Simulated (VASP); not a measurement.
# V3F (Pm-3m) in VASP: a series of runs

V3F is run at these levels: PBE; tasks: single point, relaxation of cell and atoms.

Program: VASP 6.6.1. These are calculated values, not measurements. Logs are shortened: lines on timing, memory, paths and dates and some standing lists are left out, and cuts for length are marked.

## (1) The cell of the first run

The structure is cubic, space group Pm-3m (No. 221). The conventional cell has a = 3.716 Å, b = 3.716 Å, c = 3.716 Å, α = 90.00°, β = 90.00°, γ = 90.00°. Within 3.5 Å of V (site symmetry 4/mmm) lie 8 V at 2.63 Å and 4 F at 2.63 Å. F (site symmetry m-3m) has 12 V at 2.63 Å within 3.5 Å.

## (2) Single point, PBE

INCAR reads:

```
SYSTEM = V3F
PREC     = Accurate       ! precision mode
ENCUT    = 520            ! plane-wave cutoff, eV
EDIFF    = 1E-7           ! SCF threshold, eV
ISMEAR   = 0              ! smearing method
SIGMA    = 0.1            ! smearing width, eV
LREAL    = .False.        ! projectors in reciprocal space
LASPH    = .True.         ! aspherical terms in the spheres
NELM     = 60             ! most SCF steps
ALGO     = Normal         ! electronic algorithm
ISIF     = 2              ! what is computed and relaxed
LWAVE    = .False.        ! write WAVECAR
LCHARG   = .True.         ! write CHGCAR
GGA      = PE             ! functional
LELF     = .True.         ! ELF
LVHAR    = .True.       
NBANDS   = 31             ! bands
```

KPOINTS reads:

```
regular mesh
0
Gamma
  6 6 6
  0 0 0
```

POSCAR reads:

```
V3F
1.0
    3.7158414505      0.0000000000      0.0000000000
    0.0000000000      3.7158414505      0.0000000000
    0.0000000000      0.0000000000      3.7158414505
V F
3 1
Direct
    0.0000000000      0.5000000000      0.5000000000
    0.5000000000      0.0000000000      0.5000000000
    0.5000000000      0.5000000000      0.0000000000
    0.0000000000      0.0000000000      0.0000000000
```

Potentials or basis: VASP PAW PBE potentials, release 64 (V_sv, F).

Run with:

```console
$ cat potpaw_PBE.64/V_sv/POTCAR potpaw_PBE.64/F/POTCAR > POTCAR
$ mpirun -np 1 vasp_std > vasp.out
```

OUTCAR:

```text
SYSTEM = V3F
   PREC = Accurate
   ENCUT = 520
   EDIFF = 1E-7
   ISMEAR = 0
   LREAL = .False.
   LASPH = .True.
   NELM = 60
   ISIF = 2
   GGA = PE

 ion  position               nearest neighbor table
   1  0.000  0.500  0.500-   2 2.63   3 2.63   3 2.63   2 2.63   2 2.63   3 2.63   3 2.63   2 2.63

   2  0.500  0.000  0.500-   1 2.63   3 2.63   3 2.63   1 2.63   3 2.63   3 2.63   1 2.63   1 2.63

   3  0.500  0.500  0.000-   1 2.63   2 2.63   1 2.63   2 2.63   2 2.63   2 2.63   1 2.63   1 2.63

   4  0.000  0.000  0.000-

  LATTYP: Found a simple cubic cell.
 ALAT       =     3.7158414505

  Lattice vectors:

 A1 = (   3.7158414505,   0.0000000000,   0.0000000000)
 A2 = (   0.0000000000,   3.7158414505,   0.0000000000)
 A3 = (   0.0000000000,   0.0000000000,   3.7158414505)

Analysis of symmetry for initial positions (statically):
=====================================================================
 Subroutine PRICEL returns:
 Original cell was already a primitive cell.

 Routine SETGRP: Setting up the symmetry group for a
 simple cubic supercell.

 Subroutine GETGRP returns: Found 48 space group operations
 (whereof 48 operations were pure point group operations)
 out of a pool of 48 trial point group operations.

The static configuration has the point symmetry O_h .

Analysis of symmetry for dynamics (positions and initial velocities):
=====================================================================
 Subroutine PRICEL returns:
 Original cell was already a primitive cell.

 Routine SETGRP: Setting up the symmetry group for a
 simple cubic supercell.

 Subroutine GETGRP returns: Found 48 space group operations
 (whereof 48 operations were pure point group operations)
 out of a pool of 48 trial point group operations.

The dynamic configuration has the point symmetry O_h .

 Subroutine INISYM returns: Found 48 space group operations
 (whereof 48 operations are pure point group operations),
 and found     1 'primitive' translations

----------------------------------------------------------------------------------------

                                     Primitive cell

  volume of cell :      51.3064

  direct lattice vectors                    reciprocal lattice vectors
     3.715841451  0.000000000  0.000000000     0.269118049  0.000000000  0.000000000
     0.000000000  3.715841451  0.000000000     0.000000000  0.269118049  0.000000000
     0.000000000  0.000000000  3.715841451     0.000000000  0.000000000  0.269118049

  length of vectors
     3.715841451  3.715841451  3.715841451     0.269118049  0.269118049  0.269118049

  position of ions in fractional coordinates (direct lattice)
     0.000000000  0.500000000  0.500000000
     0.500000000  0.000000000  0.500000000
     0.500000000  0.500000000  0.000000000
     0.000000000  0.000000000  0.000000000

  ion indices of the primitive-cell ions
   primitive index   ion index
                 1           1
                 2           2
                 3           3
                 4           4

----------------------------------------------------------------------------------------

 KPOINTS: regular mesh

Automatic generation of k-mesh.
 Grid dimensions read from file:
 generate k-points for:    6    6    6

 Generating k-lattice:

  Cartesian coordinates                     Fractional coordinates (reciprocal lattice)
     0.044853008  0.000000000  0.000000000     0.166666667  0.000000000  0.000000000
     0.000000000  0.044853008  0.000000000     0.000000000  0.166666667  0.000000000
     0.000000000  0.000000000  0.044853008     0.000000000  0.000000000  0.166666667

  Length of vectors
     0.044853008  0.044853008  0.044853008

  Shift w.r.t. Gamma in fractional coordinates (k-lattice)
     0.000000000  0.000000000  0.000000000

 Subroutine IBZKPT returns following result:
 ===========================================

 Found     20 irreducible k-points:

 Following reciprocal coordinates:
            Coordinates               Weight
  0.000000  0.000000  0.000000      1.000000
  0.166667  0.000000  0.000000      6.000000
  0.333333  0.000000  0.000000      6.000000
  0.500000  0.000000  0.000000      3.000000
  0.166667  0.166667  0.000000     12.000000
  0.333333  0.166667  0.000000     24.000000
[... 12 lines left out ...]
  0.500000  0.500000  0.333333      6.000000
  0.500000  0.500000  0.500000      1.000000
   k-points           NKPTS =     20   k-points in BZ     NKDIM =     20   number of bands    NBANDS=     31
   number of dos      NEDOS =    301   number of ions     NIONS =      4
   total plane-waves  NPLWV =  21952
   dimension x,y,z NGX =    28 NGY =   28 NGZ =   28
   dimension x,y,z NGXF=    56 NGYF=   56 NGZF=   56
   ions per type =               3   1
   NGX,Y,Z   is equivalent  to a cutoff of  12.53, 12.53, 12.53 a.u.
   NGXF,Y,Z  is equivalent  to a cutoff of  25.05, 25.05, 25.05 a.u.
 SYSTEM =  V3F
   PREC   = accura    normal or accurate (medium, high low for compatibility)
   ISTART =      0    job   : 0-new  1-cont  2-samecut
   ICHARG =      2    charge: 1-file 2-atom 10-const
   ISPIN  =      1    spin polarized calculation?
   LNONCOLLINEAR =      F non collinear calculations
   LSORBIT =      F    spin-orbit coupling
   LASPH  =      T    aspherical Exc in radial PAW
   ENCUT  =  520.0 eV  38.22 Ry    6.18 a.u.   6.91  6.91  6.91*2*pi/ulx,y,z
   NELM   =     60;   NELMIN=  2; NELMDL= -5     # of ELM steps
   EDIFF  = 0.1E-06   stopping-criterion for ELM
   LREAL  =      F    real-space projection
   EDIFFG = 0.1E-05   stopping-criterion for IOM
   NSW    =      0    number of steps for IOM
   IBRION =     -1    ionic relax: 0-MD 1-quasi-New 2-CG
   NFREE  =      0    steps in history (QN), initial steepest desc. (CG)
   ISIF   =      2    stress and relaxation
   ISYM   =      2    0-nonsym 1-usesym 2-fastsym
   POTIM  = 0.5000    time-step for ionic-motion
   TEBEG  =    0.0;   TEEND  =   0.0 temperature during run
   PSTRESS=    0.0 pullay stress
   NELECT =      46.0000    total number of electrons
   NUPDOWN=      -1.0000    fix difference up-down
   EMIN   =  10.00;   EMAX   =-10.00  energy-range for DOS
   EFERMI =   0.00;   METHOD = LEGACY
   ISMEAR =     0;   SIGMA  =   0.10  broadening in eV -4-tet -1-fermi 0-gaus
   EFERMI_NEDOS =   21; number of points for ismear=-14 and -15
   IALGO  =     38    algorithm
   IMIX   =      4    mixing-type and parameters
     AMIX     =   0.40;   BMIX     =  1.00
     AMIX_MAG =   1.60;   BMIX_MAG =  1.00
  volume/ion in A,a.u.               =      12.83        86.56
  Fermi-wavevector in a.u.,A,eV,Ry     =   1.578593  2.983109 33.905132  2.491957
  Thomas-Fermi vector in A             =   2.679101
   LORBIT       =      0    0 simple, 1 ext, 2 COOP (PROOUT), +10 PAW based schemes
   GGA     = PE    functional components
   LHFCALC =     F    Hartree Fock is set to
   AEXX    =    0.0000 exact exchange contribution
   IVDW    =     0    specifies the selected vdW correction
   LEPSILON=     F    determine dielectric tensor
   LRPA    =     F    only Hartree local field effects (RPA)
 non-spin polarized calculation
 Gauss-broadening in eV      SIGMA  =   0.10
  energy-cutoff  :      520.00
  volume of cell :       51.31
 maximum number of plane-waves:      1409
 NGX is ok and might be reduce to    28
   NGX = 13   NGY = 13   NGZ = 13

 number of electron      46.0000003 magnetization

 Free energy of the ion-electron system (eV)
  ---------------------------------------------------
  ext. energy  EPLUGINS =         0.00000000
  ---------------------------------------------------
  free energy    TOTEN  =       -27.87660967 eV

  energy without entropy =      -27.85671024  energy(sigma->0) =      -27.86665996

 E-fermi :   8.6888     XC(G=0): -12.2804

 val. band max:        8.6794367779   @ k =   0.5000   0.1667   0.0000
 cond. band min:       8.7277709340   @ k =   0.5000   0.5000   0.0000
 fundamental gap:      0.0483341561
 Fermi energy:         8.6887647241

 k-point     1 :       0.0000    0.0000    0.0000
  band No.  band energies     occupation
      1     -55.3183      2.00000
      2     -55.0963      2.00000
      3     -55.0963      2.00000
      4     -29.4183      2.00000
      5     -29.4183      2.00000
      6     -29.4183      2.00000
[... 23 lines left out ...]
     30      12.3416      0.00000
     31      12.3416      0.00000

 k-point     2 :       0.1667    0.0000    0.0000
  band No.  band energies     occupation
      1     -55.3052      2.00000
      2     -55.1094      2.00000
      3     -55.0961      2.00000
      4     -29.3919      2.00000
      5     -29.3919      2.00000
      6     -29.3787      2.00000
[... 23 lines left out ...]
     30      11.4853      0.00000
     31      11.6753      0.00000

 k-point     3 :       0.3333    0.0000    0.0000
  band No.  band energies     occupation
      1     -55.2713      2.00000
      2     -55.1432      2.00000
      3     -55.0957      2.00000
      4     -29.3278      2.00000
      5     -29.3278      2.00000
      6     -29.2688      2.00000
[... 23 lines left out ...]
     30      10.9500      0.00000
     31      11.3843      0.00000

 k-point     4 :       0.5000    0.0000    0.0000
  band No.  band energies     occupation
      1     -55.2442      2.00000
      2     -55.1703      2.00000
      3     -55.0955      2.00000
      4     -29.2847      2.00000
      5     -29.2847      2.00000
      6     -29.1533      2.00000
[... 23 lines left out ...]
     30      10.5684      0.00000
     31      10.5684      0.00000

 k-point     5 :       0.1667    0.1667    0.0000
  band No.  band energies     occupation
      1     -55.2927      2.00000
      2     -55.1146      2.00000
      3     -55.1030      2.00000
      4     -29.4088      2.00000
      5     -29.3650      2.00000
      6     -29.3071      2.00000
[... 23 lines left out ...]
     30      11.1777      0.00000
     31      11.5418      0.00000
[... 406 lines left out ...]
     30      10.7345      0.00000
     31      10.7345      0.00000

 k-point    18 :       0.5000    0.3333    0.3333
  band No.  band energies     occupation
      1     -55.1874      2.00000
      2     -55.1687      2.00000
      3     -55.1502      2.00000
      4     -29.5413      2.00000
      5     -29.3517      2.00000
      6     -29.3337      2.00000
[... 23 lines left out ...]
     30      10.8697      0.00000
     31      10.9223      0.00000

 k-point    19 :       0.5000    0.5000    0.3333
  band No.  band energies     occupation
      1     -55.1686      2.00000
      2     -55.1685      2.00000
      3     -55.1685      2.00000
      4     -29.5825      2.00000
      5     -29.3841      2.00000
      6     -29.3412      2.00000
[... 23 lines left out ...]
     30      11.1812      0.00000
     31      11.1812      0.00000

 k-point    20 :       0.5000    0.5000    0.5000
  band No.  band energies     occupation
      1     -55.1682      2.00000
      2     -55.1682      2.00000
      3     -55.1682      2.00000
      4     -29.6357      2.00000
      5     -29.3826      2.00000
      6     -29.3826      2.00000
[... 23 lines left out ...]
     30      11.9768      0.00000
     31      11.9768      0.00000

------------------------ aborting loop because EDIFF is reached ----------------------------------------

  FORCE on cell =-STRESS in cart. coord.  units (eV):
  Direction    XX          YY          ZZ          XY          YZ          ZX
  --------------------------------------------------------------------------------------
  -------------------------------------------------------------------------------------
  Total        0.1364524      0.1364524      0.1364524      0.0000000      0.0000000      0.0000000
  in kB        4.2610862      4.2610862      4.2610862      0.0000000      0.0000000      0.0000000
  external PRESSURE =       4.2610862 kB  Pullay stress =       0.0000000 kB

 VOLUME and BASIS-vectors are now :
 -----------------------------------------------------------------------------
  energy-cutoff  :      520.00
  volume of cell :       51.31
      direct lattice vectors                 reciprocal lattice vectors
     3.715841451  0.000000000  0.000000000     0.269118049  0.000000000  0.000000000
     0.000000000  3.715841451  0.000000000     0.000000000  0.269118049  0.000000000
     0.000000000  0.000000000  3.715841451     0.000000000  0.000000000  0.269118049

 POSITION                                       TOTAL-FORCE (eV/Angst)
 -----------------------------------------------------------------------------------
      0.00000      1.85792      1.85792         0.000000      0.000000      0.000000
      1.85792      0.00000      1.85792         0.000000      0.000000      0.000000
      1.85792      1.85792      0.00000         0.000000      0.000000      0.000000
      0.00000      0.00000      0.00000         0.000000      0.000000      0.000000
 -----------------------------------------------------------------------------------
    total drift:                                0.000000      0.000000      0.000000

  FREE ENERGIE OF THE ION-ELECTRON SYSTEM (eV)
  ---------------------------------------------------
  free  energy   TOTEN  =       -27.8766096736 eV

  energy  without entropy=      -27.8567102444  energy(sigma->0) =      -27.86665996
```

Run time: 31 s. Hardware: 1 thread of Oxide Virtual Turin-like, shared host; peak memory 0.13 GiB.

Results:

```
Free energy            : -27.8766 eV
Pressure               : 0.4 GPa
Band gap on the k mesh : zero (bands 23 and 24 overlap by 0.22 eV)
```

Caveat: the run has no spin polarisation. With open d or f shells a metallic result of PBE can be an artefact of self-interaction; +U or a hybrid may open a gap.

## (3) Single point, PBE

INCAR reads:

```
ALGO = Fast ; EDIFF = 1E-7
ENCUT = 520 ; GGA = PE
ISIF = 2 ; ISMEAR = 0
LASPH = T ; LCHARG = T
LELF = T ; LREAL = F
LVHAR = T ; LWAVE = F
NBANDS = 31 ; NELM = 80
PREC = Accurate ; SIGMA = 0.1
```

KPOINTS reads:

```
k-points
0
Gamma
  12 12 12
```

POSCAR reads:

```
V3F
1.0
    3.7170812802      0.0000000000      0.0000000000
    0.0000000000      3.7170812802      0.0000000000
    0.0000000000      0.0000000000      3.7170812802
V F
3 1
Direct
    0.0000000000      0.5000000000      0.5000000000
    0.5000000000      0.0000000000      0.5000000000
    0.5000000000      0.5000000000      0.0000000000
    0.0000000000      0.0000000000      0.0000000000
```

Potentials or basis: VASP PAW PBE potentials, release 64 (V_sv, F).

Run with:

```console
$ cat potpaw_PBE.64/V_sv/POTCAR potpaw_PBE.64/F/POTCAR > POTCAR
$ mpirun -np 1 vasp_std > vasp.out
```

It took 3.6 min on 1 thread of Oxide Virtual Turin-like, shared host; peak memory 0.19 GiB.

It converged, with:

* Free energy: -27.8923 eV
* Pressure: 0.0 GPa
* Band gap on the k mesh: zero (bands 23 and 24 overlap by 0.22 eV)

Levels at points of the mesh, in eV from the Fermi level:
```
           k point  band 20  band 21  band 22  band 23  band 24  band 25  band 26  band 27
(0.00, 0.00, 0.00)    -2.15    -2.02    -2.02    -2.02     1.44     1.44     1.44     2.58
(0.50, 0.00, 0.00)    -1.02    -0.66    -0.07    -0.07    -0.06    -0.06     0.80     1.13
(0.50, 0.50, 0.00)    -1.08     0.02     0.13     0.13     0.29     0.29     0.68     1.05
(0.50, 0.50, 0.50)    -1.46    -0.07    -0.07    -0.07     1.05     1.34     1.34     1.34
```

Caveat: the run has no spin polarisation. With open d or f shells a metallic result of PBE can be an artefact of self-interaction; +U or a hybrid may open a gap.

## (4) Relaxation of cell and atoms, PBE

This run uses another cell than the first one, of 12.05 Å³/atom.

INCAR reads:

```
PREC = Accurate
ENCUT = 600
EDIFF = 1E-6
ISMEAR = 0
SIGMA = 0.1
LREAL = F
LASPH = T
NELM = 80
ALGO = Fast
ISIF = 3
LWAVE = F
LCHARG = F
GGA = PE
IBRION = 2
NSW = 90
EDIFFG = -0.04
```

KPOINTS reads:

```
Automatic mesh
0
Gamma
  6 6 6
```

POSCAR reads:

```
V3F
1.0
    3.6391075506      0.0000000000      0.0000000000
    0.0000000000      3.6391075506      0.0000000000
    0.0000000000      0.0000000000      3.6391075506
V F
3 1
Direct
    0.0000000000      0.5000000000      0.5000000000
    0.5000000000      0.0000000000      0.5000000000
    0.5000000000      0.5000000000      0.0000000000
    0.0000000000      0.0000000000      0.0000000000
```

Run with:

```console
$ cat potpaw_PBE.64/V_sv/POTCAR potpaw_PBE.64/F/POTCAR > POTCAR
$ mpirun -np 1 vasp_std > vasp.out
```

Run time: 1.8 min. Hardware: 1 thread of Oxide Virtual Turin-like, shared host; peak memory 0.15 GiB.

It converged, with:

| Property | Result |
| --- | --- |
| Free energy | -27.8738 eV |
| Relaxed volume | 12.87 Å³/atom |
| Relaxed cell | a = 3.720 Å, b = 3.720 Å, c = 3.720 Å, α = 90.00°, β = 90.00°, γ = 90.00° |
| Space group after relaxing (to 0.1 Å) | Pm-3m (No. 221) |
| Energy gained by relaxing | 24.8 meV/atom |
| Ionic steps | 3 |
| Pressure after relaxing | 0.0 GPa |
| Band gap on the k mesh | zero (bands 23 and 24 overlap by 0.22 eV) |

Step by step:
| step | energy change (eV) | largest force (eV/Å) | pressure (GPa) | volume (Å³) |
| --- | --- | --- | --- | --- |
| 1 | 0.0000 | 0.0000 | 10.19 | 48.19 |
| 2 | -0.0600 | 0.0000 | -5.36 | 53.74 |
| 3 | -0.0992 | 0.0000 | -0.02 | 51.49 |

Final structure:
```
CELL_PARAMETERS angstrom
3.72024 0.00000 0.00000
0.00000 3.72024 0.00000
0.00000 0.00000 3.72024
ATOMIC_POSITIONS crystal
V 0.00000 0.50000 0.50000
V 0.50000 0.00000 0.50000
V 0.50000 0.50000 0.00000
F 0.00000 0.00000 0.00000
```

Levels at points of the mesh, in eV from the Fermi level:
| k point | band 21 | band 22 | band 23 | band 24 | band 25 | band 26 |
| --- | --- | --- | --- | --- | --- | --- |
| (0.00, 0.00, 0.00) | -1.99 | -1.99 | -1.99 | 1.45 | 1.45 | 1.45 |
| (0.50, 0.00, 0.00) | -0.63 | -0.05 | -0.05 | -0.04 | -0.04 | 0.82 |
| (0.50, 0.50, 0.00) | 0.04 | 0.14 | 0.14 | 0.31 | 0.31 | 0.70 |
| (0.50, 0.50, 0.50) | -0.05 | -0.05 | -0.05 | 1.06 | 1.36 | 1.36 |

Caveat: the run has no spin polarisation. With open d or f shells a metallic result of PBE can be an artefact of self-interaction; +U or a hybrid may open a gap.

[end of part 1 of 2]

The gap in the log of VASP goes by the Fermi energy; the results here count the filled bands.